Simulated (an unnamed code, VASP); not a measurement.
# Two plane-wave programs on ZrBr5

```
Zr Br
1.0
     5.10447    0.00000    0.00000
    -2.55224    4.42060    0.00000
     0.00000    0.00000    9.16773
Zr Br
1 5
Direct
  0.00000 0.00000 0.00000
  0.33333 0.66667 0.50000
  0.66667 0.33333 0.50000
  0.00000 0.00000 0.50000
  0.00000 0.00000 0.74821
  0.00000 0.00000 0.25179
```

Alike in both runs: task relaxation of cell and atoms; functional PBE; k mesh 6 × 6 × 2; occupations gaussian, width 0.1 eV; no spin polarisation.

|  | VASP | unnamed code |
| --- | --- | --- |
| version | VASP 6.6.1 | unnamed code |
| potentials or method | VASP PAW PBE potentials, release 64 (Zr_sv, Br), cutoff 600 eV | scalar-relativistic, plane waves, PAW |
| valence electrons in the cell | 47 | 47 |

```tsv
	VASP	unnamed code	unnamed code less VASP
gap on the k mesh at the Fermi level, each at its own relaxed structure (eV)	none	none	-
relaxed volume (Å³/atom)	49.44	49.97	+0.531
relaxed length of the cell vector where the two differ most in proportion (Å)	12.933	13.084	+0.1507
```

A gap of «none» marks a metal or a gap that the smearing closes.

Noted on VASP's run: the volume moved by over 15 %.

Run times:

- unnamed code: 60 s of wall time on 1 thread of an Intel Xeon Platinum 8488C (Sapphire Rapids), started by `dft run input.yaml --threads 1 --pin off --max-ram 2560MiB --backend cpu --events-out ev --progress --plain --runs-dir out`.

Each run was timed once on a host shared with other jobs, which can slow it. The unnamed code's time covers its whole relaxation, of 14 steps. The unnamed code was a development build. These times show the scale of the cost.
